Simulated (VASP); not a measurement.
Write the native input for VASP 6.6.1 that does the following.

```yaml
Task: single point
Functional: PBE
Potentials_or_basis: VASP PAW PBE potentials, release 64 (Si, Mo_sv)
Cutoff: 500 eV
k_mesh: 4 × 4 × 4
Occupations: gaussian, width 0.1 eV
Spin: no spin polarisation
Dipole_correction: no
Further_INCAR_settings: ALGO = Normal; EDIFF = 1e-06; NBANDS = 48
```

The structure of Si2Mo5 lies in POSCAR:

```
Si2Mo5
1.0
    2.5042953722     -4.2223276132      0.0000000000
    2.5042953722      4.2223276132      0.0000000000
    0.0000000000      0.0000000000      4.9213686941
Si Mo
2 5
Direct
    0.0000000000      0.5000000000      0.0000000000
    0.5000000000      0.0000000000      0.0000000000
    0.0000000000      0.0000000000      0.7443738035
    0.0000000000      0.0000000000      0.2556261965
    0.5000000000      0.5000000000      0.0000000000
    0.3277718137      0.6722281863      0.5000000000
    0.6722281863      0.3277718137      0.5000000000
```

These files were run (other wordings do the same):

INCAR

```
ALGO = Normal ; EDIFF = 1E-6
ENCUT = 500 ; GGA = PE
GGA_COMPAT = False ; ISIF = 2
ISMEAR = 0 ; LASPH = True
LCHARG = False ; LREAL = False
LWAVE = False ; NBANDS = 48
NELM = 120 ; PREC = Accurate
SIGMA = 0.1
```

KPOINTS

```
k-points
0
Gamma
  4 4 4
```

Potentials or basis: VASP PAW PBE potentials, release 64 (Si, Mo_sv).

Run with:

```console
$ cat potpaw_PBE.64/Si/POTCAR potpaw_PBE.64/Mo_sv/POTCAR > POTCAR
$ mpirun -np 1 vasp_std > vasp.out
```

Results of the run:

```yaml
Pressure: 0.6 GPa
Largest_force: 0.050 eV/Å
Band_gap_on_the_k_mesh: zero (bands 39 and 40 overlap by 1.11 eV)
```

Caveat: the k points lie up to 0.36 Å⁻¹ apart, too coarse for converged energies and pressures of a metal.

Run time: 100 s on 1 thread of Intel Xeon 8481C, with other jobs on the host, peak memory 0.24 GiB.
